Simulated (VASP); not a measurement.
Input of a VASP 6.6.1 run:

The input INCAR:

```
PREC = Accurate
ENCUT = 500
EDIFF = 1E-6
ISMEAR = 0
SIGMA = 0.02
LREAL = F
LASPH = T
NELM = 120
ALGO = Normal
ISIF = 2
LWAVE = F
LCHARG = F
GGA = CA
NBANDS = 11
GGA_COMPAT = F
```

KPOINTS

```
Automatic mesh
0
Gamma
  12 12 12
```

The input POSCAR:

```
Si
1.0
    0.0000000000      2.7007329262      2.7007329262
    2.7007329262      0.0000000000      2.7007329262
    2.7007329262      2.7007329262      0.0000000000
Si
2
Direct
    0.0000000000      0.0000000000      0.0000000000
    0.2500000000      0.2500000000      0.2500000000
```

Potentials or basis: VASP PAW LDA potentials, release 64 (Si).

Run with:

```sh
$ cat potpaw_LDA.64/Si/POTCAR > POTCAR
$ mpirun -np 1 vasp_std > vasp.out
```

**Question.** Predict the band gap on the k mesh.

**Answer.** 0.44 eV (least direct gap 2.53 eV).

**Question.** Estimate the pressure.

**Answer.** 0.1 GPa.

A k mesh can miss the band edges.

The LDA single point behind this (2 atoms in its input) took 16 s of wall time on one MPI rank of Intel Xeon 8481C. The host was shared with other jobs.
